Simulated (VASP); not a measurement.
# Sr2TeO: single point with r2SCAN

The system is Sr2TeO.

```
O Sr Te
1.0
     4.35631    0.00000    0.00000
     0.00000    4.35631    0.00000
     0.00000    0.00000    6.17239
O Sr Te
1 2 1
Direct
  0.00000 0.00000 0.00000
  0.00000 0.00000 0.50000
  0.50000 0.50000 0.00000
  0.50000 0.50000 0.50000
```

* Program: VASP 6.6.1
* Task: single point
* Functional: r2SCAN
* Potentials or basis: VASP PAW PBE potentials, release 64 (O, Sr_sv, Te)
* Cutoff: 660 eV
* k mesh: 4 × 4 × 2
* Occupations: gaussian, width 0.01 eV
* Spin: no spin polarisation

```json
{"Pressure": "0.3 GPa", "Band gap on the k mesh": "1.82 eV"}
```

Stress tensor (GPa, compression positive):
```
0.10 0.00 0.00
0.00 0.10 0.00
0.00 0.00 0.65
```

Levels at points of the mesh, in eV from the valence-band top:
| k point | band 12 | band 13 | band 14 | band 15 | band 16 | band 17 | band 18 | band 19 | band 20 | band 21 |
| --- | --- | --- | --- | --- | --- | --- | --- | --- | --- | --- |
| (0.00, 0.00, 0.00) | -0.69 | -0.69 | 0.00 | 0.00 | 0.00 | 1.82 | 2.62 | 4.10 | 4.10 | 4.59 |
| (0.50, 0.00, 0.00) | -1.73 | -1.65 | -0.97 | -0.45 | -0.41 | 3.70 | 4.84 | 5.03 | 5.26 | 5.59 |
| (0.50, 0.50, 0.00) | -2.03 | -1.05 | -0.30 | -0.30 | -0.19 | 2.16 | 2.16 | 4.51 | 5.37 | 6.09 |
| (0.00, 0.00, 0.50) | -0.76 | -0.76 | -0.73 | -0.14 | -0.14 | 2.04 | 3.77 | 4.00 | 4.73 | 5.16 |
| (0.50, 0.00, 0.50) | -2.82 | -1.82 | -0.74 | -0.57 | -0.45 | 4.09 | 5.07 | 5.41 | 5.51 | 5.97 |
| (0.50, 0.50, 0.50) | -2.08 | -2.08 | -0.59 | -0.59 | -0.56 | 3.54 | 3.54 | 5.38 | 5.38 | 5.45 |

Wall time 2.9 min on 1 thread of Intel Xeon 8481C, on a shared host, peak memory 0.33 GiB.

Caveat: the k points lie up to 0.51 Å⁻¹ apart; the PAW data sets were made with another functional, which shifts forces and pressure a little; spin-orbit coupling is left out, which moves the levels of the heavy elements. A k mesh can miss the band edges.
